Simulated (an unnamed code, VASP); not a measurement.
# Two plane-wave programs on TaSi2

```
CELL_PARAMETERS angstrom
4.75915 0.00000 0.00000
-2.37957 4.12154 0.00000
0.00000 0.00000 6.56642
ATOMIC_POSITIONS crystal
Ta 0.00000 0.50000 0.16667
Ta 0.50000 0.50000 0.83333
Ta 0.50000 0.00000 0.50000
Si 0.84026 0.68052 0.50000
Si 0.15974 0.84026 0.83333
Si 0.68052 0.84026 0.16667
Si 0.15974 0.31948 0.50000
Si 0.84026 0.15974 0.83333
Si 0.31948 0.15974 0.16667
```

Alike in both runs: functional PBEsol; k mesh 9 × 9 × 6; occupations fermi-dirac, width 0.15 eV; no spin polarisation.

The unnamed code relaxed the structure, and its values are those at the end. VASP's run is a single point on that final structure, the one shown.

|  | VASP | unnamed code |
| --- | --- | --- |
| version | VASP 6.6.1 | unnamed code |
| potentials or method | VASP PAW PBE potentials, release 64 (Ta_pv, Si) | scalar-relativistic, plane waves, PAW |
| plane-wave cutoff (eV) | 520 | 420 |
| valence electrons in the cell | 57 | 63 |

|  | VASP | unnamed code | unnamed code less VASP |
| --- | --- | --- | --- |
| gap on the k mesh at the Fermi level (eV) | none | none | - |
| pressure (GPa) | 0.2 | 0.0 | -0.21 |

VASP's potentials were made for PBE, not for PBEsol, and the unnamed code warns of the same on its side. A gap of «none» marks a metal or a gap that the smearing closes. VASP's potentials hold 57 valence electrons a cell and the unnamed code's 63, so a difference there can come from the potentials and not from the codes.

Neither program's run includes spin-orbit coupling.

Time and hardware:

- unnamed code: 7.6 s of wall time on 8 threads of an Intel Xeon 6975P-C (Granite Rapids), started by `dft run input.yaml --threads 8 --pin off --max-ram 24576MiB --backend cpu --events-out ev --progress --plain --runs-dir out`.

Each time is that of a single run on a host shared with other jobs, which can slow it. The unnamed code's time covers its whole relaxation, of 5 steps. The unnamed code was a development build.
